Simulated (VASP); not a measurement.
# Li in VASP: further runs, part 2 of 2

VASP 6.6.1. The steps go on from the part before.

### 3 Single point, PBEsol

This run uses another cell than the first one, of 20.29 Å³/atom.

File INCAR:

```
PREC = Accurate
ENCUT = 520
EDIFF = 1E-6
ISMEAR = 0
SIGMA = 0.1
LREAL = False
LASPH = True
NELM = 100
ALGO = Fast
ISIF = 2
LWAVE = False
LCHARG = False
GGA = PS
NBANDS = 14
```

File KPOINTS:

```
Automatic mesh
0
Gamma
  12 14 4
```

File POSCAR:

```
Li
1.0
    2.9979612208      0.0000000000      0.0000000000
    0.0000000000      2.8199016734      0.0000000000
    0.0000000000      0.0000000000      9.5984033097
Li
4
Direct
    0.2500007904      0.2500000000      0.8796946476
    0.2499992096      0.7500000000      0.3796946476
    0.7500007904      0.2500000000      0.6203053524
    0.7499992096      0.7500000000      0.1203053524
```

Potentials or basis: VASP PAW PBE potentials, release 64 (Li_sv).

Started as:

```bash
$ cat potpaw_PBE.64/Li_sv/POTCAR > POTCAR
$ mpirun -np 1 vasp_std > vasp.out
```

OUTCAR:

```text
PREC = Accurate
   ENCUT = 520
   EDIFF = 1E-6
   ISMEAR = 0
   LREAL = False
   LASPH = True
   NELM = 100
   ISIF = 2
   GGA = PS

 ion  position               nearest neighbor table
   1  0.250  0.250  0.880-
   2  0.250  0.750  0.380-
   3  0.750  0.250  0.620-
   4  0.750  0.750  0.120-

  LATTYP: Found a simple orthorhombic cell.
 ALAT       =     2.8199016734
 B/A-ratio  =     1.0631438852
 C/A-ratio  =     3.4038077995

  Lattice vectors:

 A1 = (   0.0000000000,  -2.8199016734,   0.0000000000)
 A2 = (   2.9979612208,   0.0000000000,   0.0000000000)
 A3 = (   0.0000000000,   0.0000000000,   9.5984033097)

Analysis of symmetry for initial positions (statically):
=====================================================================
 Subroutine PRICEL returns following result:

  LATTYP: Found a base centered orthorhombic cell.
 ALAT       =     2.8199016734
 B/A-ratio  =     3.4038077995
 C/A-ratio  =     1.0631438852

  Lattice vectors:

 A1 = (   0.0000000000,  -1.4099508367,   4.7992016548)
 A2 = (   0.0000000000,  -1.4099508367,  -4.7992016549)
 A3 = (   2.9979612208,   0.0000000000,   0.0000000000)

   2 primitive cells build up your supercell.

 Routine SETGRP: Setting up the symmetry group for a
 simple orthorhombic supercell.

 Subroutine GETGRP returns: Found  8 space group operations
 (whereof  2 operations were pure point group operations)
 out of a pool of  8 trial point group operations.

The static configuration has the point symmetry S_2 .
 The point group associated with its full space group is D_2h.

Analysis of symmetry for dynamics (positions and initial velocities):
=====================================================================
 Subroutine PRICEL returns following result:

  LATTYP: Found a base centered orthorhombic cell.
 ALAT       =     2.8199016734
 B/A-ratio  =     3.4038077995
 C/A-ratio  =     1.0631438852

  Lattice vectors:

 A1 = (   0.0000000000,  -1.4099508367,   4.7992016548)
 A2 = (   0.0000000000,  -1.4099508367,  -4.7992016549)
 A3 = (   2.9979612208,   0.0000000000,   0.0000000000)

   2 primitive cells build up your supercell.

 Routine SETGRP: Setting up the symmetry group for a
 simple orthorhombic supercell.

 Subroutine GETGRP returns: Found  8 space group operations
 (whereof  2 operations were pure point group operations)
 out of a pool of  8 trial point group operations.

The dynamic configuration has the point symmetry S_2 .
 The point group associated with its full space group is D_2h.

 Subroutine INISYM returns: Found  8 space group operations
 (whereof  2 operations are pure point group operations),
 and found     2 'primitive' translations

----------------------------------------------------------------------------------------

                                     Primitive cell

  volume of cell :      40.5722

  direct lattice vectors                    reciprocal lattice vectors
     0.000000000 -1.409950837  4.799201655     0.000000000 -0.354622294  0.104183995
     0.000000000 -1.409950837 -4.799201655     0.000000000 -0.354622294 -0.104183995
[... 68 lines left out ...]
   number of dos      NEDOS =    301   number of ions     NIONS =      4
   total plane-waves  NPLWV =  41472
   dimension x,y,z NGX =    24 NGY =   24 NGZ =   72
   dimension x,y,z NGXF=    48 NGYF=   48 NGZF=  144
   ions per type =               4
   NGX,Y,Z   is equivalent  to a cutoff of  13.31, 14.15, 12.47 a.u.
   NGXF,Y,Z  is equivalent  to a cutoff of  26.62, 28.30, 24.94 a.u.
 SYSTEM =  unknown system
   PREC   = accura    normal or accurate (medium, high low for compatibility)
   ISTART =      0    job   : 0-new  1-cont  2-samecut
   ICHARG =      2    charge: 1-file 2-atom 10-const
   ISPIN  =      1    spin polarized calculation?
   LNONCOLLINEAR =      F non collinear calculations
   LSORBIT =      F    spin-orbit coupling
   LASPH  =      T    aspherical Exc in radial PAW
   ENCUT  =  520.0 eV  38.22 Ry    6.18 a.u.   5.57  5.24 17.85*2*pi/ulx,y,z
   NELM   =    100;   NELMIN=  2; NELMDL= -5     # of ELM steps
   EDIFF  = 0.1E-05   stopping-criterion for ELM
   LREAL  =      F    real-space projection
   EDIFFG = 0.1E-04   stopping-criterion for IOM
   NSW    =      0    number of steps for IOM
   IBRION =     -1    ionic relax: 0-MD 1-quasi-New 2-CG
   NFREE  =      0    steps in history (QN), initial steepest desc. (CG)
   ISIF   =      2    stress and relaxation
   ISYM   =      2    0-nonsym 1-usesym 2-fastsym
   POTIM  = 0.5000    time-step for ionic-motion
   TEBEG  =    0.0;   TEEND  =   0.0 temperature during run
   PSTRESS=    0.0 pullay stress
   NELECT =      12.0000    total number of electrons
   NUPDOWN=      -1.0000    fix difference up-down
   EMIN   =  10.00;   EMAX   =-10.00  energy-range for DOS
   EFERMI =   0.00;   METHOD = LEGACY
   ISMEAR =     0;   SIGMA  =   0.10  broadening in eV -4-tet -1-fermi 0-gaus
   EFERMI_NEDOS =   21; number of points for ismear=-14 and -15
   IALGO  =     68    algorithm
   IMIX   =      4    mixing-type and parameters
     AMIX     =   0.40;   BMIX     =  1.00
     AMIX_MAG =   1.60;   BMIX_MAG =  1.00
  volume/ion in A,a.u.               =      20.29       136.90
  Fermi-wavevector in a.u.,A,eV,Ry     =   0.865730  1.635992 10.197399  0.749488
  Thomas-Fermi vector in A             =   1.984015
   LORBIT       =      0    0 simple, 1 ext, 2 COOP (PROOUT), +10 PAW based schemes
   GGA     = PS    functional components
   LHFCALC =     F    Hartree Fock is set to
   AEXX    =    0.0000 exact exchange contribution
   IVDW    =     0    specifies the selected vdW correction
   LEPSILON=     F    determine dielectric tensor
   LRPA    =     F    only Hartree local field effects (RPA)
 non-spin polarized calculation
 RMM-DIIS sequential band-by-band and
 Gauss-broadening in eV      SIGMA  =   0.10
  energy-cutoff  :      520.00
  volume of cell :       81.14
 maximum number of plane-waves:      2223
 NGX is ok and might be reduce to    24
   NGX = 11   NGY = 11   NGZ = 35

 number of electron      12.0000023 magnetization

 Free energy of the ion-electron system (eV)
  ---------------------------------------------------
  ext. energy  EPLUGINS =         0.00000000
  ---------------------------------------------------
  free energy    TOTEN  =        -7.72162808 eV

  energy without entropy =       -7.71118032  energy(sigma->0) =       -7.71640420

 E-fermi :   0.5660     XC(G=0):  -7.0140

 val. band max:        0.5600173387   @ k =   0.0833   0.4286   0.0000
 cond. band min:       0.5727654346   @ k =   0.4167   0.0000   0.2500
 fundamental gap:      0.0127480959
 Fermi energy:         0.5659929706

 k-point     1 :       0.0000    0.0000    0.0000
  band No.  band energies     occupation
      1     -45.3767      2.00000
      2     -45.3655      2.00000
      3     -45.3651      2.00000
      4     -45.3539      2.00000
      5      -2.9194      2.00000
      6      -1.7512      2.00000
      7      -1.6755      2.00000
      8       0.9560      0.00000
      9       4.0467      0.00000
     10       9.4156      0.00000
     11       9.6190      0.00000
     12       9.7137      0.00000
     13      10.9878      0.00000
     14      11.2882      0.00000
[... 377 lines left out ...]
      1     -45.3659      2.00000
      2     -45.3583      2.00000
      3     -45.3561      2.00000
      4     -45.3485      2.00000
      5      -1.9234      2.00000
      6      -0.7401      2.00000
      7      -0.6470      2.00000
      8       2.2419      0.00000
      9       4.3882      0.00000
     10       6.5135      0.00000
     11       6.7292      0.00000
     12       8.5627      0.00000
     13       8.6929      0.00000
     14       9.2049      0.00000

 [... further k-points ...]

------------------------ aborting loop because EDIFF is reached ----------------------------------------

  FORCE on cell =-STRESS in cart. coord.  units (eV):
  Direction    XX          YY          ZZ          XY          YZ          ZX
  --------------------------------------------------------------------------------------
  -------------------------------------------------------------------------------------
  Total       -0.0460356     -0.0620475     -0.0523174      0.0000000      0.0000000      0.0000000
  in kB       -0.9089619     -1.2251118     -1.0329932      0.0000000      0.0000000      0.0000000
  external PRESSURE =      -1.0556890 kB  Pullay stress =       0.0000000 kB

 VOLUME and BASIS-vectors are now :
 -----------------------------------------------------------------------------
  energy-cutoff  :      520.00
  volume of cell :       81.14
      direct lattice vectors                 reciprocal lattice vectors
     2.997961221  0.000000000  0.000000000     0.333560018  0.000000000  0.000000000
     0.000000000  2.819901673  0.000000000     0.000000000  0.354622294  0.000000000
     0.000000000  0.000000000  9.598403310     0.000000000  0.000000000  0.104183995

 POSITION                                       TOTAL-FORCE (eV/Angst)
 -----------------------------------------------------------------------------------
      0.74949      0.70498      8.44366         0.000000      0.000000     -0.002030
      0.74949      2.11493      3.64446        -0.000000     -0.000000     -0.002030
      2.24847      0.70498      5.95394         0.000000     -0.000000      0.002030
      2.24847      2.11493      1.15474        -0.000000     -0.000000      0.002030
 -----------------------------------------------------------------------------------
    total drift:                                0.004308      0.000000     -0.002583

  FREE ENERGIE OF THE ION-ELECTRON SYSTEM (eV)
  ---------------------------------------------------
  free  energy   TOTEN  =        -7.7216280776 eV

  energy  without entropy=       -7.7111803187  energy(sigma->0) =       -7.71640420
```

OSZICAR:

```text
N       E                     dE             d eps       ncg     rms          rms(c)
DAV:   1     0.491694737837E+02    0.49169E+02   -0.56811E+03  4704   0.836E+02
DAV:   2     0.479540535002E+01   -0.44374E+02   -0.42784E+02  5548   0.201E+02
DAV:   3    -0.743019530640E+01   -0.12226E+02   -0.12034E+02  9222   0.507E+01
DAV:   4    -0.772045898273E+01   -0.29026E+00   -0.29009E+00  5852   0.144E+01
DAV:   5    -0.773670476012E+01   -0.16246E-01   -0.16245E-01  7538   0.219E+00    0.750E-01
RMM:   6    -0.772579367003E+01    0.10911E-01   -0.33757E-03  6483   0.443E-01    0.446E-01
RMM:   7    -0.772109835790E+01    0.46953E-02   -0.82155E-03  6810   0.610E-01    0.445E-02
RMM:   8    -0.772147437581E+01   -0.37602E-03   -0.41860E-03  8121   0.364E-01    0.399E-02
RMM:   9    -0.772160533284E+01   -0.13096E-03   -0.10882E-03  8448   0.205E-01    0.575E-02
RMM:  10    -0.772171535818E+01   -0.11003E-03   -0.40149E-04  7961   0.109E-01    0.104E-01
RMM:  11    -0.772220881942E+01   -0.49346E-03   -0.59330E-04  8339   0.145E-01    0.280E-01
RMM:  12    -0.772176849857E+01    0.44032E-03   -0.11240E-04  6877   0.113E-01    0.136E-01
RMM:  13    -0.772163174462E+01    0.13675E-03   -0.27957E-04  7365   0.122E-01    0.468E-02
RMM:  14    -0.772168281168E+01   -0.51067E-04   -0.15586E-04  7800   0.721E-02    0.965E-02
RMM:  15    -0.772163281480E+01    0.49997E-04   -0.17165E-05  6785   0.474E-02    0.358E-02
RMM:  16    -0.772162738900E+01    0.54258E-05   -0.12737E-05  7178   0.323E-02    0.259E-03
RMM:  17    -0.772162869028E+01   -0.13013E-05   -0.73704E-06  6787   0.187E-02    0.347E-03
RMM:  18    -0.772162807756E+01    0.61272E-06   -0.11855E-06  4601   0.103E-02
   1 F= -.77216281E+01 E0= -.77164042E+01  d E =-.104478E-01
```

stdout:

```text
POSCAR found type information on POSCAR Li
 POSCAR found :  1 types and       4 ions
 scaLAPACK will be used
 -----------------------------------------------------------------------------
|                                                                             |
|                                                                             |
|     You enforced a specific xc type in the INCAR file but a different       |
|     I HOPE YOU KNOW WHAT YOU ARE DOING!                                     |
|                                                                             |
 -----------------------------------------------------------------------------

 LDA part: xc-table for (Slater+PW92), standard interpolation
 POSCAR, INCAR and KPOINTS ok, starting setup
 FFT: planning ... GRIDC
 FFT: planning ... GRID_SOFT
 FFT: planning ... GRID
 WAVECAR not read
 entering main loop
WARNING in EDDRMM: call to ZHEGV failed, returncode =   8  4     11
WARNING in EDDRMM: call to ZHEGV failed, returncode =   6  3      7
WARNING in EDDRMM: call to ZHEGV failed, returncode =   6  3     11
WARNING in EDDRMM: call to ZHEGV failed, returncode =   8  4     10
WARNING in EDDRMM: call to ZHEGV failed, returncode =   6  3      7
WARNING in EDDRMM: call to ZHEGV failed, returncode =   6  3     10
WARNING in EDDRMM: call to ZHEGV failed, returncode =   6  3     11
```

Wall time 3.7 min (1 thread of Oxide Virtual Turin-like, shared host); peak memory 0.24 GiB.

What came out:

- Free energy: -7.7216 eV
- Band gap on the k mesh: zero (bands 6 and 7 overlap by 5.05 eV)

Forces in eV/Å, atoms in the order of the input:
```
Li   0.000  0.000 -0.002
Li   0.000  0.000 -0.002
Li   0.000  0.000  0.002
Li   0.000  0.000  0.002
```

Levels at points of the mesh, in eV from the Fermi level:
```
           k point  band 3  band 4  band 5  band 6  band 7  band 8  band 9  band 10
(0.00, 0.00, 0.00)  -45.93  -45.92   -3.49   -2.32   -2.24    0.39    3.48     8.85
(0.50, 0.00, 0.00)  -45.92  -45.92   -0.42   -0.42   -0.13   -0.13    2.81     2.81
(0.00, 0.50, 0.00)  -45.91  -45.91   -0.34   -0.34    1.16    1.16    2.36     2.36
(0.50, 0.50, 0.00)  -45.91  -45.91    2.81    2.81    2.81    2.81    4.55     4.55
(0.00, 0.00, 0.50)  -45.92  -45.92   -3.18   -3.18   -0.83   -0.83    5.43     5.43
(0.50, 0.00, 0.50)  -45.92  -45.92   -0.29   -0.29   -0.29   -0.29    3.49     3.49
(0.00, 0.50, 0.50)  -45.91  -45.91   -0.33   -0.33    1.07    1.07    2.61     2.61
(0.50, 0.50, 0.50)  -45.91  -45.91    2.79    2.79    2.79    2.79    4.69     4.69
```

Caveat: the cutoff is under 1.25 times the usual one of these potentials, so pressure, stress and relaxed cells hold a basis-set (Pulay) error; the PAW data sets were made with another functional, which shifts forces and pressure a little.

### 4 Single point, PBEsol

This run uses another cell than the first one, of 20.24 Å³/atom.

File INCAR:

```
SYSTEM = Li
ALGO     = Fast           ! electronic algorithm
EDIFF    = 1E-6           ! SCF threshold, eV
ENCUT    = 520            ! plane-wave cutoff, eV
GGA      = PS             ! functional
ISIF     = 2              ! what is computed and relaxed
ISMEAR   = 0              ! smearing method
LASPH    = .True.         ! aspherical terms in the spheres
LCHARG   = .True.         ! write CHGCAR
LELF     = .True.         ! ELF
LREAL    = .False.        ! projectors in reciprocal space
LVHAR    = .True.       
LWAVE    = .False.        ! write WAVECAR
NBANDS   = 14             ! bands
NELM     = 80             ! most SCF steps
PREC     = Accurate       ! precision mode
SIGMA    = 0.1            ! smearing width, eV
```

File KPOINTS:

```
k-points
0
Gamma
  14 14 6
  0 0 0
```

File POSCAR:

```
Li
1.0
    2.9644964065      0.0000000000      0.0000000000
    0.0000000000      2.8133974207      0.0000000000
    0.0000000000      0.0000000000      9.7092119296
Li
4
Direct
    0.2500000000      0.2500000000      0.8795484127
    0.2500000000      0.7500000000      0.3795484127
    0.7500000000      0.2500000000      0.6204515873
    0.7500000000      0.7500000000      0.1204515873
```

Started as:

```bash
$ cat potpaw_PBE.64/Li_sv/POTCAR > POTCAR
$ mpirun -np 1 vasp_std > vasp.out
```

Wall time 5.4 min (1 thread of Oxide Virtual Turin-like, shared host); peak memory 0.29 GiB.

It converged, with:

```
Free energy            : -7.7224 eV
Band gap on the k mesh : zero (bands 6 and 7 overlap by 5.16 eV)
```

Levels at points of the mesh, in eV from the Fermi level:
```csv
k point,band 4,band 5,band 6,band 7,band 8,band 9
"(0.00, 0.00, 0.00)",-45.93,-3.50,-2.37,-2.29,0.26,3.33
"(0.50, 0.00, 0.00)",-45.93,-0.38,-0.38,-0.11,-0.11,2.85
"(0.00, 0.50, 0.00)",-45.92,-0.35,-0.35,1.11,1.11,2.35
"(0.50, 0.50, 0.00)",-45.92,2.87,2.87,2.87,2.87,4.59
"(0.00, 0.00, 0.50)",-45.94,-3.21,-3.21,-0.91,-0.91,5.21
"(0.50, 0.00, 0.50)",-45.93,-0.26,-0.26,-0.26,-0.26,3.49
"(0.00, 0.50, 0.50)",-45.92,-0.35,-0.35,1.04,1.04,2.57
"(0.50, 0.50, 0.50)",-45.92,2.86,2.86,2.86,2.86,4.72
```

Caveat: the cutoff is under 1.25 times the usual one of these potentials, so pressure, stress and relaxed cells hold a basis-set (Pulay) error; the PAW data sets were made with another functional, which shifts forces and pressure a little.

### 5 Overview

```tsv
cell	k mesh	gap on the mesh (eV)
a = 3.320, b = 3.221, c = 10.756 Å, 4 atoms, atomic positions A	6 × 6 × 2	none
a = 2.998, b = 2.820, c = 9.598 Å, 4 atoms, atomic positions B	12 × 14 × 4	none
a = 2.964, b = 2.813, c = 9.709 Å, 4 atoms, atomic positions C	14 × 14 × 6	none
```

Alike in all rows: task single point; level PBEsol; potentials or basis VASP PAW PBE potentials, release 64 (Li_sv); no spin polarisation; cutoff (eV) 520; smearing gaussian 0.1 eV.

Caveats: the cutoff is under 1.25 times the usual one of these potentials, so pressure, stress and relaxed cells hold a basis-set (Pulay) error; the PAW data sets were made with another functional, which shifts forces and pressure a little.

Absolute energies hang on the potentials; compare differences alone.

The gap in the log of VASP goes by the Fermi energy; the results here count the filled bands.